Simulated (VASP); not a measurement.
Wanted: the native input for a VASP 6.6.1 run.

```yaml
Task: single point
Functional: r2SCAN
Potentials_or_basis: VASP PAW PBE potentials, release 64 (Ru_pv)
Cutoff: 520 eV
k_mesh: 24 × 24 × 12
Occupations: gaussian, width 0.15 eV
Spin: no spin polarisation
Dipole_correction: no
Further_INCAR_settings: ALGO = Normal; EDIFF = 1e-07; NBANDS = 21
```

Ru:

```
CELL_PARAMETERS angstrom
2.92226 0.00000 0.00000
-1.46113 2.53075 0.00000
0.00000 0.00000 4.28190
ATOMIC_POSITIONS crystal
Ru 0.33333 0.66667 0.25000
Ru 0.66667 0.33333 0.75000
```

This cell differs from its parent crystal: strain +0.080 along x and y, +0.000 along z.

The input as run:

POSCAR

```
Ru
1.0
    2.9222632810      0.0000000000      0.0000000000
   -1.4611316405      2.5307542379      0.0000000000
    0.0000000000      0.0000000000      4.2819000000
Ru
2
Direct
    0.3333333333      0.6666666667      0.2500000000
    0.6666666667      0.3333333333      0.7500000000
```

INCAR.step1

```
PREC = Accurate
ENCUT = 520
ISMEAR = 0
SIGMA = 0.15
LREAL = F
LASPH = T
NELM = 60
NBANDS = 21
GGA = PE
ALGO = Normal
EDIFF = 1E-4
LWAVE = T
LCHARG = F
```

INCAR.step2

```
PREC = Accurate
ENCUT = 520
EDIFF = 1E-7
ISMEAR = 0
SIGMA = 0.15
LREAL = F
LASPH = T
NELM = 60
ALGO = Normal
ISIF = 2
LWAVE = F
LCHARG = F
METAGGA = R2SCAN
LMIXTAU = T
NBANDS = 21
ISTART = 1
```

KPOINTS

```
regular mesh
0
Gamma
  24 24 12
```

Potentials or basis: VASP PAW PBE potentials, release 64 (Ru_pv).

Command:

```console
$ cat potpaw_PBE.64/Ru_pv/POTCAR > POTCAR
$ cp INCAR.step1 INCAR
$ mpirun -np 1 vasp_std > vasp.out
$ cp INCAR.step2 INCAR
$ mpirun -np 1 vasp_std > vasp.out
```

It gave:

The pressure is -34.0 GPa and the band gap on the k mesh is zero (bands 14 and 15 overlap by 2.47 eV).

Caveat: the cell differs from its parent crystal (strain +0.080 along x and y, +0.000 along z); the stress differs along the axes, from -39 to -23 GPa; the PAW data sets were made with another functional, which shifts forces and pressure a little.

It took 13 min on 1 thread of Intel(R) Xeon(R) 6975P-C (Granite Rapids), on a shared host, peak memory 0.33 GiB.
